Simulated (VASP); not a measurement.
# Al2O3 (P1) in VASP: single point with LDA

Aim: the single point of Al2O3 with LDA.

Everything below comes from runs of VASP 6.6.1. Logs are shortened: lines on timing, memory, paths and dates and some standing lists are left out, and cuts for length are marked.

### Step 1. The cell of the first run

The typed cell holds 5 atoms: a = 2.963 Å, b = 2.963 Å, c = 7.355 Å, α = 90.00°, β = 90.00°, γ = 120.00°.

### Step 2. Single point, LDA (atoms moved at random)

Input file INCAR:

```
SYSTEM = Al2O3
ALGO = Normal
EDIFF = 1E-6
ENCUT = 600
GGA = CA
GGA_COMPAT = .FALSE.
ISIF = 2
ISMEAR = 0
LASPH = .TRUE.
LCHARG = .FALSE.
LREAL = .FALSE.
LWAVE = .FALSE.
NBANDS = 20
NELM = 120
PREC = Accurate
SIGMA = 0.05
```

Input file KPOINTS:

```
k-points
0
G
  12 12 4
  0 0 0
```

Input file POSCAR:

```
Al2O3
1.0
    2.9626459622      0.0000000000      0.0000000000
   -1.4813229811      2.5657266656      0.0000000000
    0.0000000000      0.0000000000      7.3548745137
Al O
2 3
Direct
    0.0370729486      0.0262736158      0.2705937162
   -0.0067870812     -0.0087731619      0.7215716678
    0.3432684783      0.6685497436      0.1997124611
    0.6633290390      0.3151717900      0.8073756577
   -0.0368833847     -0.0012219875      0.5007464972
```

Potentials or basis: VASP PAW LDA potentials, release 64 (Al, O).

Run with:

```console
$ cat potpaw_LDA.64/Al/POTCAR potpaw_LDA.64/O/POTCAR > POTCAR
$ mpirun -np 1 vasp_std > vasp.out
```

OUTCAR:

```text
SYSTEM = Al2O3
   EDIFF = 1E-6
   ENCUT = 600
   GGA = CA
   ISIF = 2
   ISMEAR = 0
   LASPH = .TRUE.
   LREAL = .FALSE.
   NELM = 120
   PREC = Accurate

 ion  position               nearest neighbor table
   1  0.037  0.026  0.271-   5 1.70   3 1.73   3 1.78   3 1.86   2 3.32
   2  0.993  0.991  0.722-   5 1.63   4 1.79   4 1.83   4 1.85   1 3.32
   3  0.343  0.669  0.200-   1 1.73   1 1.78   1 1.86
   4  0.663  0.315  0.807-   2 1.79   2 1.83   2 1.85
   5  0.963  0.999  0.501-   2 1.63   1 1.70

  LATTYP: Found a hexagonal cell.
 ALAT       =     2.9626459622
 C/A-ratio  =     2.4825357493

  Lattice vectors:

 A1 = (   2.9626459622,   0.0000000000,   0.0000000000)
 A2 = (  -1.4813229811,   2.5657266656,   0.0000000000)
 A3 = (   0.0000000000,   0.0000000000,   7.3548745137)

Analysis of symmetry for initial positions (statically):
=====================================================================
 Subroutine PRICEL returns:
 Original cell was already a primitive cell.

 Routine SETGRP: Setting up the symmetry group for a
 hexagonal supercell.

 Subroutine GETGRP returns: Found  1 space group operations
 (whereof  1 operations were pure point group operations)
 out of a pool of 24 trial point group operations.

The static configuration has the point symmetry C_1 .

Analysis of symmetry for dynamics (positions and initial velocities):
=====================================================================
 Subroutine PRICEL returns:
 Original cell was already a primitive cell.

 Routine SETGRP: Setting up the symmetry group for a
 hexagonal supercell.

 Subroutine GETGRP returns: Found  1 space group operations
 (whereof  1 operations were pure point group operations)
 out of a pool of 24 trial point group operations.

The dynamic configuration has the point symmetry C_1 .

 Subroutine INISYM returns: Found  1 space group operations
 (whereof  1 operations are pure point group operations),
 and found     1 'primitive' translations

----------------------------------------------------------------------------------------

                                     Primitive cell

  volume of cell :      55.9069

[... 84 lines left out ...]
 SYSTEM =  Al2O3
   PREC   = accura    normal or accurate (medium, high low for compatibility)
   ISTART =      0    job   : 0-new  1-cont  2-samecut
   ICHARG =      2    charge: 1-file 2-atom 10-const
   ISPIN  =      1    spin polarized calculation?
   LNONCOLLINEAR =      F non collinear calculations
   LSORBIT =      F    spin-orbit coupling
   LASPH  =      T    aspherical Exc in radial PAW
   ENCUT  =  600.0 eV  44.10 Ry    6.64 a.u.   5.92  5.92 14.69*2*pi/ulx,y,z
   NELM   =    120;   NELMIN=  2; NELMDL= -5     # of ELM steps
   EDIFF  = 0.1E-05   stopping-criterion for ELM
   LREAL  =      F    real-space projection
   EDIFFG = 0.1E-04   stopping-criterion for IOM
   NSW    =      0    number of steps for IOM
   IBRION =     -1    ionic relax: 0-MD 1-quasi-New 2-CG
   NFREE  =      0    steps in history (QN), initial steepest desc. (CG)
   ISIF   =      2    stress and relaxation
   ISYM   =      2    0-nonsym 1-usesym 2-fastsym
   POTIM  = 0.5000    time-step for ionic-motion
   TEBEG  =    0.0;   TEEND  =   0.0 temperature during run
   PSTRESS=    0.0 pullay stress
   NELECT =      24.0000    total number of electrons
   NUPDOWN=      -1.0000    fix difference up-down
   EMIN   =  10.00;   EMAX   =-10.00  energy-range for DOS
   EFERMI =   0.00;   METHOD = LEGACY
   ISMEAR =     0;   SIGMA  =   0.05  broadening in eV -4-tet -1-fermi 0-gaus
   EFERMI_NEDOS =   21; number of points for ismear=-14 and -15
   IALGO  =     38    algorithm
   IMIX   =      4    mixing-type and parameters
     AMIX     =   0.40;   BMIX     =  1.00
     AMIX_MAG =   1.60;   BMIX_MAG =  1.00
  volume/ion in A,a.u.               =      11.18        75.46
  Fermi-wavevector in a.u.,A,eV,Ry     =   1.234971  2.333757 20.750973  1.525153
  Thomas-Fermi vector in A             =   2.369640
   LORBIT       =      0    0 simple, 1 ext, 2 COOP (PROOUT), +10 PAW based schemes
   GGA     = CA    functional components
   LHFCALC =     F    Hartree Fock is set to
   AEXX    =    0.0000 exact exchange contribution
   IVDW    =     0    specifies the selected vdW correction
   LEPSILON=     F    determine dielectric tensor
   LRPA    =     F    only Hartree local field effects (RPA)
 non-spin polarized calculation
 Gauss-broadening in eV      SIGMA  =   0.05
  energy-cutoff  :      600.00
  volume of cell :       55.91
 maximum number of plane-waves:      1886
   NGX = 11   NGY = 11   NGZ = 29

 number of electron      23.9999993 magnetization

 Free energy of the ion-electron system (eV)
  ---------------------------------------------------
  ext. energy  EPLUGINS =         0.00000000
  ---------------------------------------------------
  free energy    TOTEN  =       -39.63905752 eV

  energy without entropy =      -39.63905752  energy(sigma->0) =      -39.63905752

 E-fermi :   4.4556     XC(G=0): -10.5575

 val. band max:        4.1756543568   @ k =   0.0000   0.0000   0.0000
 cond. band min:       6.6014115932   @ k =   0.0000   0.0000   0.0000
 fundamental gap:      2.4257572364
 Fermi energy:         4.4556430859

 k-point     1 :       0.0000    0.0000    0.0000
  band No.  band energies     occupation
      1     -15.7696      2.00000
      2     -15.1251      2.00000
      3     -12.5566      2.00000
      4      -1.8869      2.00000
      5      -0.7279      2.00000
      6      -0.2965      2.00000
[... 541 lines left out ...]
     19      16.2492      0.00000
     20      17.2956      0.00000

 [... further k-points ...]
[... 5 lines left out ...]
  --------------------------------------------------------------------------------------
  -------------------------------------------------------------------------------------
  Total       -0.0071177      0.9979262      0.3894363     -0.5820453     -0.2706746     -0.2725215
  in kB       -0.2039791     28.5985213     11.1604464    -16.6802271     -7.7569799     -7.8099086
  external PRESSURE =      13.1849962 kB  Pullay stress =       0.0000000 kB

 VOLUME and BASIS-vectors are now :
 -----------------------------------------------------------------------------
  energy-cutoff  :      600.00
  volume of cell :       55.91
      direct lattice vectors                 reciprocal lattice vectors
     2.962645962  0.000000000  0.000000000     0.337536112  0.194876565  0.000000000
    -1.481322981  2.565726666  0.000000000     0.000000000  0.389753131  0.000000000
     0.000000000  0.000000000  7.354874514     0.000000000  0.000000000  0.135964250

 POSITION                                       TOTAL-FORCE (eV/Angst)
 -----------------------------------------------------------------------------------
      0.07091      0.06741      1.99018        -0.602862     -1.178162      1.499141
      1.47421      2.54322      5.30707         0.459797     -0.348290      1.433620
      0.02664      1.71532      1.46886         0.492526      1.141400     -0.663029
      1.49834      0.80864      5.93815        -0.431159      0.362745     -0.280700
      1.37386      2.56259      3.68293         0.081698      0.022307     -1.989032
 -----------------------------------------------------------------------------------
    total drift:                               -0.000221      0.000264     -0.000637

  FREE ENERGIE OF THE ION-ELECTRON SYSTEM (eV)
  ---------------------------------------------------
  free  energy   TOTEN  =       -39.6390575193 eV

  energy  without entropy=      -39.6390575193  energy(sigma->0) =      -39.63905752
```

It took 7.5 min on 1 thread of Intel Xeon 8259CL, shared host; peak memory 0.39 GiB.

What came out:

```yaml
Free_energy: -39.6391 eV
Pressure: 1.3 GPa
Largest_force: 2.000 eV/Å
Band_gap_on_the_k_mesh: 2.43 eV, direct
```

Forces in eV/Å, atoms in the order of the input:
```
Al  -0.603 -1.178  1.499
Al   0.460 -0.348  1.434
O    0.493  1.141 -0.663
O   -0.431  0.363 -0.281
O    0.082  0.022 -1.989
```

Stress tensor (GPa, compression positive):
```
-0.02 -1.67 -0.78
-1.67  2.86 -0.78
-0.78 -0.78  1.12
```

Caveat: the cell differs from its parent crystal (atoms moved at random); forces of over 1 eV/Å act on the atoms, so gaps and moduli don't describe the material at rest.
